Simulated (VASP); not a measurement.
Input of a VASP 6.6.1 run:

The input POSCAR:

```
HfO2
1.0
    0.0000000000      2.5294413048      2.5294413048
    2.5294413048      0.0000000000      2.5294413048
    2.5294413048      2.5294413048      0.0000000000
Hf O
1 2
Direct
    0.0000000000      0.0000000000      0.0000000000
    0.2500000000      0.2500000000      0.2500000000
    0.7500000000      0.7500000000      0.7500000000
```

File INCAR.step1:

```
SYSTEM = HfO2
PREC = Accurate ; ENCUT = 660
ISMEAR = 0 ; SIGMA = 0.02
LREAL = .False. ; LASPH = .True.
NELM = 120 ; NBANDS = 18
GGA = PE ; ALGO = Normal
EDIFF = 1E-5 ; LWAVE = .True.
LCHARG = .False. ; GGA_COMPAT = .False.
```

Contents of INCAR.step2:

```
SYSTEM = HfO2
PREC = Accurate ; ENCUT = 660
EDIFF = 1E-6 ; ISMEAR = 0
SIGMA = 0.02 ; LREAL = .False.
LASPH = .True. ; NELM = 120
ALGO = Normal ; ISIF = 2
LWAVE = .False. ; LCHARG = .True.
METAGGA = R2SCAN ; LMIXTAU = .True.
LELF = .True. ; LVHAR = .True.
NBANDS = 18 ; ISTART = 1
GGA_COMPAT = .False.
```

Contents of KPOINTS:

```
Automatic mesh
0
Gamma
  8 8 8
  0 0 0
```

Potentials or basis: VASP PAW PBE potentials, release 64 (Hf_pv, O).

Command:

```bash
$ cat potpaw_PBE.64/Hf_pv/POTCAR potpaw_PBE.64/O/POTCAR > POTCAR
$ cp INCAR.step1 INCAR
$ mpirun -np 1 vasp_std > vasp.out
$ cp INCAR.step2 INCAR
$ mpirun -np 1 vasp_std > vasp.out
```

**Question.** Predict the band gap on the k mesh.

**Answer.** 4.32 eV.

**Question.** What does it give for the pressure?

**Answer.** -4.4 GPa.

Caveat: the cell stands under tension; the PAW data sets were made with another functional, which shifts forces and pressure a little; spin-orbit coupling is left out, which moves the levels of the heavy elements. A k mesh can miss the band edges.

Timing: the r2SCAN single point behind this (3 atoms in its input) took 2.8 min of wall time on one MPI rank of Intel Xeon 8481C. The host was shared, so the time is rough.
